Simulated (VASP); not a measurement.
A run of VASP 6.6.1 is set up as follows.

File INCAR:

```
PREC = Accurate
ENCUT = 650
EDIFF = 1E-6
ISMEAR = 0
SIGMA = 0.05
LREAL = Auto
LASPH = T
NELM = 200
ALGO = Normal
ISIF = 2
LWAVE = F
LCHARG = T
ISPIN = 2
MAGMOM = 0 0 0 0 0 0 0 0 0 0 0 0 0 0 0 0 0 0 0 0 0 0 0 0 0 0 0 0 0 0 0 0 0 0 0 0 0 0 0 0 0 0 0 0 0 0 0 0 0
LORBIT = 11
GGA = PE
LVHAR = T
NBANDS = 132
GGA_COMPAT = F
KPAR = 2
NCORE = 2
```

KPOINTS

```
Automatic mesh
0
Gamma
  2 2 2
```

File POSCAR:

```
LiC48
1.0
    3.7050000000     -2.1390830000     -6.7900000000
    3.7050000000     -2.1390830000      6.7900000000
   -7.4100000000     -4.2781650000      0.0000000000
C Li
48 1
Direct
    0.0111146243      0.0056929350     -0.0009667838
    0.5158784159      0.5006285936     -0.0001708898
    0.6835860591      0.6679286838      0.8323838707
    0.1774907337      0.1704628834      0.8323486666
    0.3485372879      0.3330432120      0.6648896422
    0.8444940699      0.8390226760      0.6657260706
    0.0109232535      0.0052076419      0.4988823807
    0.5124330087      0.5040009088      0.4980425455
    0.6778764813      0.6719705364      0.3325325895
    0.1777482916      0.1717470194      0.3322245500
    0.3443774732      0.3386806388      0.1658626756
    0.8467088738      0.8384018634      0.1666843163
    0.7383561125      0.2478836098      0.0006946676
    0.2324591465      0.7531257251      0.0013488376
    0.3992449202      0.9211217348      0.8339552521
    0.9033071338      0.4151912857      0.8339159249
    0.0651467830      0.5858053795      0.6666600885
    0.5716321267      0.0811321318      0.6672599172
    0.7378419992      0.2473839881      0.5003811241
    0.2361150831      0.7494268169      0.5001642162
    0.4047216752      0.9144793020      0.3341577891
    0.9045515216      0.4142618208      0.3338035797
    0.0713882121      0.5810146365      0.1675165999
    0.5698181582      0.0832110292      0.1677007997
    0.1769775063      0.1720787484     -0.0010228589
    0.6830815203      0.6681017628     -0.0001800641
    0.8460547037      0.8383965393      0.8323959724
    0.3478195261      0.3336567789      0.8323628311
    0.5157553424      0.5005462334      0.6649345976
    1.0103926829      0.0054630628      0.6657685151
    0.1780788500      0.1700070129      0.4982743920
    0.6776656597      0.6719110039      0.4987632610
    0.8446116764      0.8389249641      0.3326100445
    0.3443963289      0.3386141394      0.3321613270
    0.5121032124      0.5041881480      0.1665018168
    1.0112605331      0.0055432801      0.1660139590
    0.5695650702      0.0841596727      0.0009646002
    0.0692525017      0.5827629633      0.0008073957
    0.2278456664      0.7577690564      0.8340322343
    0.7385086920      0.2475375892      0.8339726674
    0.9024235961      0.4159071279      0.6671002348
    0.4025472496      0.9171194336      0.6669435369
    0.5723008884      0.0803021079      0.5005549232
    0.0689500356      0.5831940657      0.5001018624
    0.2380617296      0.7478641653      0.3339492818
    0.7380178003      0.2478234436      0.3339416878
    0.9057314737      0.4137882838      0.1674556768
    0.4027555122      0.9171277385      0.1678916351
    0.3922161016      0.6253916334      0.8315154840
```

Potentials or basis: VASP PAW PBE potentials, release 64 (C, Li_sv).

Launch:

```bash
$ cat potpaw_PBE.64/C/POTCAR potpaw_PBE.64/Li_sv/POTCAR > POTCAR
$ mpirun -np 4 vasp_std > vasp.out
```

**Question.** Predict the largest force.

**Answer.** 0.061 eV/Å.

**Question.** Predict the pressure.

**Answer.** 1.0 GPa.

Forces in eV/Å, atoms in the order of the input:
```
C   -0.005 -0.002 -0.001
C    0.007  0.004  0.001
C   -0.012  0.010  0.010
C   -0.012 -0.002  0.000
C   -0.001 -0.015  0.003
C   -0.002  0.006  0.002
C    0.008  0.012 -0.002
C    0.013  0.007  0.000
C   -0.007  0.004  0.000
C   -0.007  0.003  0.000
C    0.000 -0.017  0.002
C   -0.009 -0.016  0.004
C   -0.012  0.009  0.002
C   -0.008  0.003  0.009
C    0.008 -0.014  0.000
C   -0.015 -0.009 -0.002
C   -0.011  0.006  0.008
C   -0.017 -0.003  0.000
C   -0.004 -0.007 -0.004
C   -0.008 -0.008 -0.005
C   -0.013  0.001 -0.001
C   -0.011  0.004  0.001
C   -0.008  0.000 -0.010
C   -0.001 -0.006 -0.008
C   -0.001  0.003  0.004
C   -0.006  0.011 -0.002
C    0.013 -0.004  0.002
C   -0.004 -0.002 -0.009
C   -0.010 -0.001 -0.001
C   -0.007  0.001  0.002
C    0.008  0.023 -0.002
C   -0.004  0.007  0.006
C    0.000  0.000  0.001
C    0.010  0.000  0.001
C   -0.011 -0.013 -0.002
C   -0.001  0.001  0.005
C    0.012  0.001 -0.005
C    0.015  0.001  0.001
C    0.006  0.005  0.051
C    0.009  0.001  0.003
C    0.013 -0.005 -0.002
C    0.012 -0.011 -0.007
C    0.003  0.004  0.002
C    0.008  0.007  0.003
C    0.009  0.000  0.002
C    0.014 -0.006  0.000
C    0.012  0.015  0.000
C    0.014  0.002 -0.002
Li   0.013 -0.009 -0.059
```

Caveat: the k points lie up to 0.48 Å⁻¹ apart; no moment was typed at the start, so none could form.

Run time: the PBE single point behind this (49 atoms in its input) took 10 min (wall time) on 4 MPI ranks of AMD EPYC 7R13 (Zen 3). The host was shared with other jobs, which can slow a run.
